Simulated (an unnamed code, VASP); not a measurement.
# ZnAuC4N4 in VASP and in the unnamed code

The input INCAR:

```
ALGO = Normal
EDIFF = 1E-6
ENCUT = 520
GGA = PE
ISIF = 2
ISMEAR = 0
LASPH = T
LCHARG = F
LREAL = F
LWAVE = F
NBANDS = 40
NELM = 60
PREC = Accurate
SIGMA = 0.1
```

The input KPOINTS:

```
k-points
0
Gamma
  4 4 4
```

File POSCAR:

```
ZnAuC4N4
1.0
    5.8826218900      0.0000000000      0.0000000000
    0.0000000000      5.8826218900      0.0000000000
    0.0000000000      0.0000000000      5.8826218900
Zn C Au N
1 4 1 4
Direct
    0.5000000000      0.5000000000      0.5000000000
    0.1881440800      0.1881440800      0.1881440800
    0.1881440800      0.8118559200      0.8118559200
    0.8118559200      0.1881440800      0.8118559200
    0.8118559200      0.8118559200      0.1881440800
    0.0000000000      0.0000000000      0.0000000000
    0.3029738000      0.3029738000      0.3029738000
    0.3029738000      0.6970262000      0.6970262000
    0.6970262000      0.3029738000      0.6970262000
    0.6970262000      0.6970262000      0.3029738000
```

Input for the unnamed code:

```yaml
crystal:
  lattice:
    - [5.88262189, 0.0, 0.0]
    - [0.0, 5.88262189, 0.0]
    - [0.0, 0.0, 5.88262189]
  atoms:
    - { symbol: Zn, position: [0.5, 0.5, 0.5] }
    - { symbol: C, position: [0.18814408, 0.18814408, 0.18814408] }
    - { symbol: C, position: [0.18814408, 0.81185592, 0.81185592] }
    - { symbol: C, position: [0.81185592, 0.18814408, 0.81185592] }
    - { symbol: C, position: [0.81185592, 0.81185592, 0.18814408] }
    - { symbol: Au, position: [0.0, 0.0, 0.0] }
    - { symbol: "N", position: [0.3029738, 0.3029738, 0.3029738] }
    - { symbol: "N", position: [0.3029738, 0.6970262, 0.6970262] }
    - { symbol: "N", position: [0.6970262, 0.3029738, 0.6970262] }
    - { symbol: "N", position: [0.6970262, 0.6970262, 0.3029738] }
basis:
  ecutwfc: 420
kpoints:
  mp_grid: { grid: [4, 4, 4] }
hamiltonian:
  xc: pbe
scf:
  occupations: { method: gaussian, width: 0.1 }
  lower_state_search: "off"
output:
  forces: true
  stress: true
  eigenvalues: true
```

Alike in both runs: task single point; functional PBE; k mesh 4 × 4 × 4; occupations gaussian, width 0.1 eV; no spin polarisation.

```csv
,VASP,unnamed code
version,VASP 6.6.1,unnamed code
potentials or method,"VASP PAW PBE potentials, release 64 (Zn, C, Au, N)","scalar-relativistic, plane waves, PAW"
plane-wave cutoff (eV),520,420
valence electrons in the cell,59,67
```

The unnamed code gave:

| Item | Value |
| --- | --- |
| gap on the k mesh at the Fermi level (eV) | none |
| pressure (GPa) | 5.1 |
| rms of the force components (eV/Å) | 1.081 |

Question: Which values does VASP return?

Answer: gap on the k mesh at the Fermi level (eV): none; pressure (GPa): 5.4; rms of the force components (eV/Å): 0.972.

Atom by atom the forces differ by 0.188 eV/Å (rms over components). A gap of «none» marks a metal or a gap that the smearing closes. VASP's potentials hold 59 valence electrons a cell and the unnamed code's 67, so a difference there can come from the potentials and not from the codes.

Spin-orbit coupling is off throughout. Noted on VASP's run: the standard files for N, O and F lose accuracy on very short bonds.

Time and hardware:

|  | VASP | unnamed code |
| --- | --- | --- |
| wall time | not given | 18 s |
| run on | 1 core | 1 thread |
| processor | Intel Xeon 6975P-C (Granite Rapids) | Arm Neoverse N1 |
| launch command | `mpirun -np 1 vasp_std > vasp.out` | `dft run input.yaml --threads 1 --pin off --max-ram 2560MiB --backend cpu --events-out ev --progress --plain --runs-dir out` |

Each time is that of a single run on a host shared with other jobs, which can slow it. A time includes anything else that the run computed. The unnamed code was a development build. These times show the scale of the cost.
